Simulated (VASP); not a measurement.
# InP in VASP: notebook

The runs below take InP through single point, with PBE+D3(BJ).

Program: VASP 6.6.1. These are calculated values, not measurements. Logs are shortened: lines on timing, memory, paths and dates and some standing lists are left out, and cuts for length are marked.

### Step 1. The cell of the first run

The cell holds a slab with vacuum, 4 atoms: a = 4.203 Å, b = 4.203 Å, c = 18.508 Å, α = 90.00°, β = 90.00°, γ = 120.00°.

### Step 2. Single point, PBE+D3(BJ) (layers slid over each other)

File INCAR:

```
PREC     = Accurate       # precision mode
ENCUT    = 400            # plane-wave cutoff, eV
EDIFF    = 1E-6           # SCF threshold, eV
ISMEAR   = 0              # smearing method
SIGMA    = 0.05           # smearing width, eV
LREAL    = F              # projectors in reciprocal space
LASPH    = T              # aspherical terms in the spheres
NELM     = 120            # most SCF steps
ALGO     = Normal         # electronic algorithm
ISIF     = 2              # what is computed and relaxed
LWAVE    = F              # write WAVECAR
LCHARG   = F              # write CHGCAR
LDIPOL   = T            
IDIPOL   = 3            
DIPOL    = 0.5 0.5 0.378
GGA      = PE             # functional
IVDW     = 12             # dispersion correction
NBANDS   = 26             # bands
GGA_COMPAT= F            
NELMDL   = -8
```

File KPOINTS:

```
regular mesh
0
Gamma
  9 9 1
```

File POSCAR:

```
InP
1.0
    4.2027845881      0.0000000000      0.0000000000
   -2.1013922941      3.6397182199      0.0000000000
    0.0000000000      0.0000000000     18.5084778349
In P
2 2
Direct
    0.3333333333      0.6666666667      0.2703754983
    0.3333333333      0.6666666667      0.5126557635
    0.6666666667      0.3333333333      0.2431318253
    0.6666666667      0.3333333333      0.4854120905
```

Potentials or basis: VASP PAW PBE potentials, release 64 (In_d, P).

On the command line:

```sh
$ cat potpaw_PBE.64/In_d/POTCAR potpaw_PBE.64/P/POTCAR > POTCAR
$ mpirun -np 1 vasp_std > vasp.out
```

OUTCAR:

```text
PREC = Accurate
   ENCUT = 400
   EDIFF = 1E-6
   ISMEAR = 0
   LREAL = F
   LASPH = T
   NELM = 120
   ISIF = 2
   GGA = PE
   IVDW = 12
   NELMDL = -8
 IVDW          = 12

 ion  position               nearest neighbor table
   1  0.333  0.667  0.270-   3 2.48   3 2.48   3 2.48
   2  0.333  0.667  0.513-   4 2.48   4 2.48   4 2.48
   3  0.667  0.333  0.243-   1 2.48   1 2.48   1 2.48
   4  0.667  0.333  0.485-   2 2.48   2 2.48   2 2.48

  LATTYP: Found a hexagonal cell.
 ALAT       =     4.2027845881
 C/A-ratio  =     4.4038606897

  Lattice vectors:

 A1 = (   4.2027845881,   0.0000000000,   0.0000000000)
 A2 = (  -2.1013922941,   3.6397182199,   0.0000000000)
 A3 = (   0.0000000000,   0.0000000000,  18.5084778349)

Analysis of symmetry for initial positions (statically):
=====================================================================
 Subroutine PRICEL returns:
 Original cell was already a primitive cell.

 Routine SETGRP: Setting up the symmetry group for a
 hexagonal supercell.

 Subroutine GETGRP returns: Found  6 space group operations
 (whereof  6 operations were pure point group operations)
 out of a pool of 24 trial point group operations.

The static configuration has the point symmetry C_3v.

Analysis of symmetry for dynamics (positions and initial velocities):
=====================================================================
 Subroutine PRICEL returns:
 Original cell was already a primitive cell.

 Routine SETGRP: Setting up the symmetry group for a
 hexagonal supercell.

 Subroutine GETGRP returns: Found  6 space group operations
 (whereof  6 operations were pure point group operations)
 out of a pool of 24 trial point group operations.

The dynamic configuration has the point symmetry C_3v.

 Subroutine INISYM returns: Found  6 space group operations
 (whereof  6 operations are pure point group operations),
 and found     1 'primitive' translations

----------------------------------------------------------------------------------------

                                     Primitive cell

  volume of cell :     283.1233

  direct lattice vectors                    reciprocal lattice vectors
     4.202784588  0.000000000  0.000000000     0.237937486  0.137373272  0.000000000
    -2.101392294  3.639718220  0.000000000     0.000000000  0.274746543  0.000000000
[... 80 lines left out ...]
   IBRION =     -1    ionic relax: 0-MD 1-quasi-New 2-CG
   NFREE  =      0    steps in history (QN), initial steepest desc. (CG)
   ISIF   =      2    stress and relaxation
   ISYM   =      2    0-nonsym 1-usesym 2-fastsym
   POTIM  = 0.5000    time-step for ionic-motion
   TEBEG  =    0.0;   TEEND  =   0.0 temperature during run
   PSTRESS=    0.0 pullay stress
   NELECT =      36.0000    total number of electrons
   NUPDOWN=      -1.0000    fix difference up-down
   EMIN   =  10.00;   EMAX   =-10.00  energy-range for DOS
   EFERMI =   0.00;   METHOD = LEGACY
   ISMEAR =     0;   SIGMA  =   0.05  broadening in eV -4-tet -1-fermi 0-gaus
   EFERMI_NEDOS =   21; number of points for ismear=-14 and -15
   IALGO  =     38    algorithm
   IMIX   =      4    mixing-type and parameters
     AMIX     =   0.40;   BMIX     =  1.00
     AMIX_MAG =   1.60;   BMIX_MAG =  1.00
  volume/ion in A,a.u.               =      70.78       477.65
  Fermi-wavevector in a.u.,A,eV,Ry     =   0.823222  1.555665  9.220600  0.677695
  Thomas-Fermi vector in A             =   1.934695
   LORBIT       =      0    0 simple, 1 ext, 2 COOP (PROOUT), +10 PAW based schemes
   GGA     = PE    functional components
   LHFCALC =     F    Hartree Fock is set to
   AEXX    =    0.0000 exact exchange contribution
   IVDW    =    12    specifies the selected vdW correction
   LEPSILON=     F    determine dielectric tensor
   LRPA    =     F    only Hartree local field effects (RPA)
 non-spin polarized calculation
 Gauss-broadening in eV      SIGMA  =   0.05
  energy-cutoff  :      400.00
  volume of cell :      283.12
 maximum number of plane-waves:      5175
 NGX is ok and might be reduce to    28
   NGX = 13   NGY = 13   NGZ = 61

 number of electron      35.9999995 magnetization

 dipolmoment           0.000000      0.000000     -0.161865 electrons x Angstroem

 Free energy of the ion-electron system (eV)
  ---------------------------------------------------
  ext. energy  EPLUGINS =         0.00000000
  ---------------------------------------------------
  free energy    TOTEN  =       -15.05238903 eV

  energy without entropy =      -15.05231307  energy(sigma->0) =      -15.05235105

 E-fermi :  -1.0119     XC(G=0):  -4.2135

 val. band max:       -1.0965294060   @ k =   0.3333   0.3333   0.0000
 cond. band min:      -0.9366940967   @ k =   0.0000   0.0000   0.0000
 fundamental gap:      0.1598353093
 Fermi energy:        -1.0119096749

 k-point     1 :       0.0000    0.0000    0.0000
  band No.  band energies     occupation
      1     -16.1808      2.00000
      2     -16.0406      2.00000
      3     -16.0406      2.00000
      4     -15.9415      2.00000
      5     -15.9415      2.00000
      6     -15.2648      2.00000
[... 337 lines left out ...]
     25       4.6609      0.00000
     26       5.7188      0.00000

------------------------ aborting loop because EDIFF is reached ----------------------------------------

 vacuum level on the upper side and lower side of the slab       (xc-potential included)        -0.935         0.919

 Edisp (eV)   -0.68738

 E8    (eV) :    -0.3136

  FORCE on cell =-STRESS in cart. coord.  units (eV):
  Direction    XX          YY          ZZ          XY          YZ          ZX
  --------------------------------------------------------------------------------------
  -------------------------------------------------------------------------------------
  Total      -0.26670    -0.26670    -0.04193     0.00000     0.00000     0.00000
  in kB      -1.50923    -1.50923    -0.23727     0.00000     0.00000     0.00000
  external pressure =       -1.09 kB  Pullay stress =        0.00 kB

 VOLUME and BASIS-vectors are now :
 -----------------------------------------------------------------------------
  energy-cutoff  :      400.00
  volume of cell :      283.12
      direct lattice vectors                 reciprocal lattice vectors
     4.202784588  0.000000000  0.000000000     0.237937486  0.137373272  0.000000000
    -2.101392294  3.639718220  0.000000000     0.000000000  0.274746543  0.000000000
     0.000000000  0.000000000 18.508477835     0.000000000  0.000000000  0.054029295

 POSITION                                       TOTAL-FORCE (eV/Angst)
 -----------------------------------------------------------------------------------
     -0.00000      2.42648      5.00424        -0.000000      0.000000      0.030890
     -0.00000      2.42648      9.48848         0.000000     -0.000000      0.032823
      2.10139      1.21324      4.50000         0.000000      0.000000     -0.023183
      2.10139      1.21324      8.98424        -0.000000      0.000000     -0.040530
 -----------------------------------------------------------------------------------
    total drift:                                0.000002     -0.000003      0.001901

  FREE ENERGIE OF THE ION-ELECTRON SYSTEM (eV)
  ---------------------------------------------------
  free  energy   TOTEN  =       -15.7397739174 eV

  energy  without entropy=      -15.7396979606  energy(sigma->0) =      -15.73973594

 vacuum level on the upper side and lower side of the slab         2.586         4.502
```

OSZICAR:

```text
N       E                     dE             d eps       ncg     rms          rms(c)
DAV:   1     0.254225193983E+03    0.25423E+03   -0.13451E+04   648   0.977E+02
DAV:   2     0.925902674235E+01   -0.24497E+03   -0.23949E+03   720   0.275E+02
DAV:   3    -0.153558342471E+02   -0.24615E+02   -0.24487E+02   778   0.115E+02
[... 18 lines left out ...]
DAV:  22    -0.150523592407E+02   -0.49644E-04   -0.16702E-06   616   0.407E-03    0.502E-03
DAV:  23    -0.150523804411E+02   -0.21200E-04   -0.83896E-07   574   0.338E-03    0.123E-03
DAV:  24    -0.150523876417E+02   -0.72006E-05   -0.29617E-07   536   0.213E-03    0.225E-03
DAV:  25    -0.150523887507E+02   -0.11090E-05   -0.59289E-08   514   0.155E-03    0.143E-03
DAV:  26    -0.150523890307E+02   -0.28000E-06   -0.37974E-08   532   0.719E-04
   1 F= -.15739774E+02 E0= -.15739736E+02  d E =-.759567E-04
```

Wall time 72 s (1 thread of Intel Xeon Platinum 8488C (Sapphire Rapids), shared host); peak memory 0.32 GiB.

Results:

- Free energy: -15.7398 eV
- Largest force: 0.041 eV/Å
- Band gap on the k mesh: 0.16 eV (least direct gap 0.40 eV)
- Dispersion energy per atom: -0.172 eV

Forces on the atoms (eV/Å):
```
In   0.000  0.000  0.031
In   0.000  0.000  0.033
P    0.000  0.000 -0.023
P    0.000  0.000 -0.041
```

Levels at points of the mesh, in eV from the valence-band top:
```csv
k point,band 16,band 17,band 18,band 19,band 20,band 21
"(0.00, 0.00, 0.00)",-1.17,-0.24,-0.24,0.16,1.10,2.57
```

Caveat: the cell differs from its parent crystal (layers slid over each other); semilocal functionals underestimate gaps, and a narrow one can read as zero; spin-orbit coupling is left out, which moves the levels of the heavy elements.

### Step 3. Single point, PBE+D3(BJ) (layers slid over each other)

File INCAR:

```
PREC = Accurate ; ENCUT = 400
EDIFF = 1E-6 ; ISMEAR = 0
SIGMA = 0.05 ; LREAL = F
LASPH = T ; NELM = 120
ALGO = Normal ; ISIF = 2
LWAVE = F ; LCHARG = F
LDIPOL = T ; IDIPOL = 3
DIPOL = 0.5 0.5 0.396 ; GGA = PE
IVDW = 12 ; NBANDS = 26
GGA_COMPAT = F ; NELMDL = -8
```

KPOINTS is that of step 2.

File POSCAR:

```
InP
1.0
    4.2027845881      0.0000000000      0.0000000000
   -2.1013922941      3.6397182199      0.0000000000
    0.0000000000      0.0000000000     18.5084778349
In P
2 2
Direct
    0.3333333333      0.6666666667      0.2703754983
    0.3333333333      0.6666666667      0.5493956837
    0.6666666667      0.3333333333      0.2431318253
    0.6666666667      0.3333333333      0.5221520108
```

Potentials or basis: VASP PAW PBE potentials, release 64 (In_d, P).

On the command line:

```sh
$ cat potpaw_PBE.64/In_d/POTCAR potpaw_PBE.64/P/POTCAR > POTCAR
$ mpirun -np 1 vasp_std > vasp.out
```

Wall time 69 s (1 thread of Intel Xeon Platinum 8488C (Sapphire Rapids), shared host); peak memory 0.32 GiB.

The run converged. Its results:

| Item | Value |
| --- | --- |
| Free energy | -15.7093 eV |
| Largest force | 0.045 eV/Å |
| Band gap on the k mesh | 0.17 eV (least direct gap 0.34 eV) |
| Dispersion energy per atom | -0.156 eV |

Forces in eV/Å, atoms in the order of the input:
```
In   0.000  0.000  0.045
In   0.000  0.000 -0.016
P    0.000  0.000  0.013
P    0.000  0.000 -0.042
```

Levels at points of the mesh, in eV from the valence-band top:
| k point | band 15 | band 16 | band 17 | band 18 | band 19 | band 20 | band 21 | band 22 |
| --- | --- | --- | --- | --- | --- | --- | --- | --- |
| (0.00, 0.00, 0.00) | -1.15 | -1.15 | -0.18 | -0.18 | 0.17 | 1.15 | 2.56 | 3.89 |

Caveat: the cell differs from its parent crystal (layers slid over each other); semilocal functionals underestimate gaps, and a narrow one can read as zero; spin-orbit coupling is left out, which moves the levels of the heavy elements.
